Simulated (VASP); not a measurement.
# Ge (Fd-3m) in VASP: single point with PBE

Aim: the single point of Ge with PBE.

Everything below comes from runs of VASP 6.6.1. Logs are shortened: lines on timing, memory, paths and dates and some standing lists are left out, and cuts for length are marked.

### Step 1. The cell of the first run

It takes space group Fd-3m (No. 227, cubic). Conventional cell: a = 5.762 Å, b = 5.762 Å, c = 5.762 Å, α = 90.00°, β = 90.00°, γ = 90.00°. Ge (site symmetry -43m) has 4 Ge at 2.49 Å within 3.3 Å.

### Step 2. Single point, PBE

INCAR

```
ALGO = Normal
EDIFF = 1E-6
ENCUT = 500
GGA = PE
GGA_COMPAT = F
ISIF = 2
ISMEAR = 0
LASPH = T
LCHARG = F
LREAL = F
LWAVE = F
NBANDS = 21
NELM = 120
PREC = Accurate
SIGMA = 0.1
```

KPOINTS

```
k-points
0
Gamma
  12 12 12
```

POSCAR

```
Ge
1.0
    0.0000000000      2.8808467844      2.8808467844
    2.8808467844      0.0000000000      2.8808467844
    2.8808467844      2.8808467844      0.0000000000
Ge
2
Direct
    0.0000000000      0.0000000000      0.0000000000
    0.2500000000      0.2500000000      0.2500000000
```

Potentials or basis: VASP PAW PBE potentials, release 64 (Ge_d).

The run is started by

```
$ cat potpaw_PBE.64/Ge_d/POTCAR > POTCAR
$ mpirun -np 1 vasp_std > vasp.out
```

OUTCAR:

```text
EDIFF = 1E-6
   ENCUT = 500
   GGA = PE
   ISIF = 2
   ISMEAR = 0
   LASPH = T
   LREAL = F
   NELM = 120
   PREC = Accurate

 ion  position               nearest neighbor table
   1  0.000  0.000  0.000-   2 2.49   2 2.49   2 2.49   2 2.49
   2  0.250  0.250  0.250-   1 2.49   1 2.49   1 2.49   1 2.49

  LATTYP: Found a face centered cubic cell.
 ALAT       =     5.7616935688

  Lattice vectors:

 A1 = (   0.0000000000,   2.8808467844,   2.8808467844)
 A2 = (   2.8808467844,   0.0000000000,   2.8808467844)
 A3 = (   2.8808467844,   2.8808467844,   0.0000000000)

Analysis of symmetry for initial positions (statically):
=====================================================================
 Subroutine PRICEL returns:
 Original cell was already a primitive cell.

 Routine SETGRP: Setting up the symmetry group for a
 face centered cubic supercell.

 Subroutine GETGRP returns: Found 48 space group operations
 (whereof 24 operations were pure point group operations)
 out of a pool of 48 trial point group operations.

The static configuration has the point symmetry T_d .
 The point group associated with its full space group is O_h .

Analysis of symmetry for dynamics (positions and initial velocities):
=====================================================================
 Subroutine PRICEL returns:
 Original cell was already a primitive cell.

 Routine SETGRP: Setting up the symmetry group for a
 face centered cubic supercell.

 Subroutine GETGRP returns: Found 48 space group operations
 (whereof 24 operations were pure point group operations)
 out of a pool of 48 trial point group operations.

The dynamic configuration has the point symmetry T_d .
 The point group associated with its full space group is O_h .

 Subroutine INISYM returns: Found 48 space group operations
 (whereof 24 operations are pure point group operations),
 and found     1 'primitive' translations

----------------------------------------------------------------------------------------

                                     Primitive cell

  volume of cell :      47.8179

  direct lattice vectors                    reciprocal lattice vectors
     0.000000000  2.880846784  2.880846784    -0.173560081  0.173560081  0.173560081
     2.880846784  0.000000000  2.880846784     0.173560081 -0.173560081  0.173560081
     2.880846784  2.880846784  0.000000000     0.173560081  0.173560081 -0.173560081

  length of vectors
     4.074132594  4.074132594  4.074132594     0.300614878  0.300614878  0.300614878

  position of ions in fractional coordinates (direct lattice)
     0.000000000  0.000000000  0.000000000
     0.250000000  0.250000000  0.250000000

  ion indices of the primitive-cell ions
   primitive index   ion index
                 1           1
                 2           2

----------------------------------------------------------------------------------------

 KPOINTS: k-points

Automatic generation of k-mesh.
 Grid dimensions read from file:
 generate k-points for:   12   12   12

 Generating k-lattice:

  Cartesian coordinates                     Fractional coordinates (reciprocal lattice)
    -0.014463340  0.014463340  0.014463340     0.083333333  0.000000000  0.000000000
     0.014463340 -0.014463340  0.014463340     0.000000000  0.083333333  0.000000000
     0.014463340  0.014463340 -0.014463340     0.000000000  0.000000000  0.083333333

  Length of vectors
     0.025051240  0.025051240  0.025051240

  Shift w.r.t. Gamma in fractional coordinates (k-lattice)
     0.000000000  0.000000000  0.000000000

 Subroutine IBZKPT returns following result:
 ===========================================

 Found     72 irreducible k-points:

 Following reciprocal coordinates:
            Coordinates               Weight
  0.000000  0.000000  0.000000      1.000000
  0.083333  0.000000  0.000000      8.000000
  0.166667  0.000000  0.000000      8.000000
  0.250000  0.000000  0.000000      8.000000
  0.333333  0.000000  0.000000      8.000000
  0.416667  0.000000  0.000000      8.000000
[... 16 lines left out ...]
  0.500000  0.166667  0.000000     24.000000
 -0.416667  0.166667  0.000000     24.000000
 [... further k-points ...]
   k-points           NKPTS =     72   k-points in BZ     NKDIM =     72   number of bands    NBANDS=     21
   number of dos      NEDOS =    301   number of ions     NIONS =      2
   total plane-waves  NPLWV =  27000
   dimension x,y,z NGX =    30 NGY =   30 NGZ =   30
   dimension x,y,z NGXF=    60 NGYF=   60 NGZF=   60
   ions per type =               2
   NGX,Y,Z   is equivalent  to a cutoff of  12.24, 12.24, 12.24 a.u.
   NGXF,Y,Z  is equivalent  to a cutoff of  24.48, 24.48, 24.48 a.u.
 SYSTEM =  unknown system
   PREC   = accura    normal or accurate (medium, high low for compatibility)
   ISTART =      0    job   : 0-new  1-cont  2-samecut
   ICHARG =      2    charge: 1-file 2-atom 10-const
   ISPIN  =      1    spin polarized calculation?
   LNONCOLLINEAR =      F non collinear calculations
   LSORBIT =      F    spin-orbit coupling
   LASPH  =      T    aspherical Exc in radial PAW
   ENCUT  =  500.0 eV  36.75 Ry    6.06 a.u.   7.43  7.43  7.43*2*pi/ulx,y,z
   NELM   =    120;   NELMIN=  2; NELMDL= -5     # of ELM steps
   EDIFF  = 0.1E-05   stopping-criterion for ELM
   LREAL  =      F    real-space projection
   EDIFFG = 0.1E-04   stopping-criterion for IOM
   NSW    =      0    number of steps for IOM
   IBRION =     -1    ionic relax: 0-MD 1-quasi-New 2-CG
   NFREE  =      0    steps in history (QN), initial steepest desc. (CG)
   ISIF   =      2    stress and relaxation
   ISYM   =      2    0-nonsym 1-usesym 2-fastsym
   POTIM  = 0.5000    time-step for ionic-motion
   TEBEG  =    0.0;   TEEND  =   0.0 temperature during run
   PSTRESS=    0.0 pullay stress
   NELECT =      28.0000    total number of electrons
   NUPDOWN=      -1.0000    fix difference up-down
   EMIN   =  10.00;   EMAX   =-10.00  energy-range for DOS
   EFERMI =   0.00;   METHOD = LEGACY
   ISMEAR =     0;   SIGMA  =   0.10  broadening in eV -4-tet -1-fermi 0-gaus
   EFERMI_NEDOS =   21; number of points for ismear=-14 and -15
   IALGO  =     38    algorithm
   IMIX   =      4    mixing-type and parameters
     AMIX     =   0.40;   BMIX     =  1.00
     AMIX_MAG =   1.60;   BMIX_MAG =  1.00
  volume/ion in A,a.u.               =      23.91       161.35
  Fermi-wavevector in a.u.,A,eV,Ry     =   1.369611  2.588190 25.522288  1.875835
  Thomas-Fermi vector in A             =   2.495471
   LORBIT       =      0    0 simple, 1 ext, 2 COOP (PROOUT), +10 PAW based schemes
   GGA     = PE    functional components
   LHFCALC =     F    Hartree Fock is set to
   AEXX    =    0.0000 exact exchange contribution
   IVDW    =     0    specifies the selected vdW correction
   LEPSILON=     F    determine dielectric tensor
   LRPA    =     F    only Hartree local field effects (RPA)
 non-spin polarized calculation
 Gauss-broadening in eV      SIGMA  =   0.10
  energy-cutoff  :      500.00
  volume of cell :       47.82
 maximum number of plane-waves:      1243
 NGX is ok and might be reduce to    30

 number of electron      27.9999979 magnetization

 Free energy of the ion-electron system (eV)
  ---------------------------------------------------
  ext. energy  EPLUGINS =         0.00000000
  ---------------------------------------------------
  free energy    TOTEN  =        -9.03576981 eV

  energy without entropy =       -9.03532361  energy(sigma->0) =       -9.03554671

 E-fermi :   4.4537     XC(G=0):  -9.6686

 val. band max:        4.3203089517   @ k =   0.0833   0.0000   0.0000
 cond. band min:       4.4746113779   @ k =   0.0000   0.0000   0.0000
 fundamental gap:      0.1543024263
 Fermi energy:         4.4536649769

 k-point     1 :       0.0000    0.0000    0.0000
  band No.  band energies     occupation
      1     -20.2715      2.00000
      2     -20.2715      2.00000
      3     -20.2715      2.00000
      4     -20.2394      2.00000
      5     -20.2394      2.00000
      6     -20.0565      2.00000
[... 13 lines left out ...]
     20      13.8127      0.00000
     21      13.8127      0.00000

 k-point     2 :       0.0833    0.0000    0.0000
  band No.  band energies     occupation
      1     -20.2751      2.00000
      2     -20.2751      2.00000
      3     -20.2705      2.00000
      4     -20.2344      2.00000
      5     -20.2344      2.00000
      6     -20.0632      2.00000
[... 13 lines left out ...]
     20      13.2849      0.00000
     21      13.2849      0.00000

 k-point     3 :       0.1667    0.0000    0.0000
  band No.  band energies     occupation
      1     -20.2816      2.00000
      2     -20.2816      2.00000
      3     -20.2677      2.00000
      4     -20.2245      2.00000
      5     -20.2245      2.00000
      6     -20.0724      2.00000
[... 13 lines left out ...]
     20      12.7522      0.00000
     21      12.7522      0.00000

 k-point     4 :       0.2500    0.0000    0.0000
  band No.  band energies     occupation
      1     -20.2871      2.00000
      2     -20.2871      2.00000
      3     -20.2638      2.00000
      4     -20.2149      2.00000
      5     -20.2149      2.00000
      6     -20.0802      2.00000
[... 13 lines left out ...]
     20      12.7222      0.00000
     21      12.7222      0.00000

 k-point     5 :       0.3333    0.0000    0.0000
  band No.  band energies     occupation
      1     -20.2906      2.00000
      2     -20.2906      2.00000
      3     -20.2598      2.00000
      4     -20.2079      2.00000
      5     -20.2079      2.00000
      6     -20.0853      2.00000
[... 13 lines left out ...]
     20      13.3150      0.00000
     21      13.3150      0.00000
[... 382 lines left out ...]
     20      13.9993      0.00000
     21      14.5797      0.00000

 k-point    22 :       0.4167    0.1667    0.0000
  band No.  band energies     occupation
      1     -20.3035      2.00000
      2     -20.2929      2.00000
      3     -20.2505      2.00000
      4     -20.1994      2.00000
      5     -20.1816      2.00000
      6     -20.1246      2.00000
[... 13 lines left out ...]
     20      14.2902      0.00000
     21      15.3926      0.00000

 k-point    23 :       0.5000    0.1667    0.0000
  band No.  band energies     occupation
      1     -20.3070      2.00000
      2     -20.2959      2.00000
      3     -20.2411      2.00000
      4     -20.1917      2.00000
      5     -20.1846      2.00000
      6     -20.1188      2.00000
[... 13 lines left out ...]
     20      15.1304      0.00000
     21      15.4431      0.00000

 k-point    24 :      -0.4167    0.1667    0.0000
  band No.  band energies     occupation
      1     -20.3073      2.00000
      2     -20.2979      2.00000
      3     -20.2363      2.00000
      4     -20.1924      2.00000
      5     -20.1863      2.00000
      6     -20.1072      2.00000
[... 13 lines left out ...]
     20      13.9701      0.00000
     21      14.5835      0.00000

 [... further k-points ...]

------------------------ aborting loop because EDIFF is reached ----------------------------------------

  FORCE on cell =-STRESS in cart. coord.  units (eV):
  Direction    XX          YY          ZZ          XY          YZ          ZX
  --------------------------------------------------------------------------------------
  -------------------------------------------------------------------------------------
  Total       -0.0364354     -0.0364354     -0.0364354     -0.0000000      0.0000000     -0.0000000
  in kB       -1.2207966     -1.2207966     -1.2207966     -0.0000000      0.0000000     -0.0000000
  external PRESSURE =      -1.2207966 kB  Pullay stress =       0.0000000 kB

 VOLUME and BASIS-vectors are now :
 -----------------------------------------------------------------------------
  energy-cutoff  :      500.00
  volume of cell :       47.82
      direct lattice vectors                 reciprocal lattice vectors
     0.000000000  2.880846784  2.880846784    -0.173560081  0.173560081  0.173560081
     2.880846784  0.000000000  2.880846784     0.173560081 -0.173560081  0.173560081
     2.880846784  2.880846784  0.000000000     0.173560081  0.173560081 -0.173560081

 POSITION                                       TOTAL-FORCE (eV/Angst)
 -----------------------------------------------------------------------------------
      0.00000      0.00000      0.00000         0.000000      0.000000      0.000000
      1.44042      1.44042      1.44042        -0.000000     -0.000000     -0.000000
 -----------------------------------------------------------------------------------
    total drift:                                0.000000      0.000000      0.000000

  FREE ENERGIE OF THE ION-ELECTRON SYSTEM (eV)
  ---------------------------------------------------
  free  energy   TOTEN  =        -9.0357698118 eV

  energy  without entropy=       -9.0353236132  energy(sigma->0) =       -9.03554671
```

Run time: 48 s. Hardware: 1 thread of Intel Xeon (Emerald Rapids), shared host; peak memory 0.2 GiB.

What came out:

```
Free energy            : -9.0358 eV
Pressure               : -0.1 GPa
Band gap on the k mesh : zero (filled and empty bands touch)
```

Caveat: semilocal functionals underestimate gaps, and a narrow one can read as zero.

The gap in the log of VASP goes by the Fermi energy; the results here count the filled bands.